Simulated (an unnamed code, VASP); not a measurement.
Two plane-wave programs on WS2

```xyz
6
Lattice="3.1266 0.0000 -0.1094 -1.5633 2.7077 -0.1348 -0.4253 -0.8506 12.1520" Properties=species:S:1:pos:R:3 pbc="T T T"
W     0.0813    2.1943    2.8323
W     1.0567   -0.3373    9.0755
S    -0.5595    0.4532    7.5161
S     1.5919    1.1788    1.2879
S    -0.4539    0.6783   10.6199
S     1.6975    1.4039    4.3916
```

Change from the starting cell: engineering shear strain xz -0.0700, engineering shear strain yz -0.1400.

Alike in both runs: functional LDA; k mesh 12 × 12 × 4; occupations gaussian, width 0.05 eV; no spin polarisation.

The unnamed code relaxed the structure, and its values are those at the end. VASP's run is a single point on that final structure, the one shown.

|  | VASP | unnamed code |
| --- | --- | --- |
| version | VASP 6.6.1 | unnamed code |
| potentials or method | VASP PAW LDA potentials, release 64 (W_sv, S) | scalar-relativistic, plane waves, PAW |
| plane-wave cutoff (eV) | 520 | 420 |
| valence electrons in the cell | 52 | 52 |

```csv
,VASP,unnamed code,unnamed code less VASP
gap on the k mesh at the Fermi level (eV),0.79,0.78,-0.010
least direct gap on the mesh (eV),1.88,1.86,-0.011
pressure (GPa),1.0,0.6,-0.37
rms of the force components (eV/Å),0.020,0.004,-0.0166
```

The unnamed code warns that its potentials were made for another functional, while VASP's fit it. LDA's correlation is that of Perdew and Zunger in VASP and of Perdew and Wang (1992) in the unnamed code. The unnamed code's warnings: stress scf threshold loose.

Neither program's run includes spin-orbit coupling.

Cost of the runs:

- unnamed code: 6.2 min of wall time on 2 threads of an Arm Neoverse V1, started by `dft run input.yaml --threads 2 --pin off --max-ram 4096MiB --backend cpu --events-out ev --progress --plain --runs-dir out`.

Each time is that of a single run on a host shared with other jobs, which can slow it. The unnamed code's time covers its whole relaxation, of 10 steps. The unnamed code was a development build. These times show the scale of the cost.
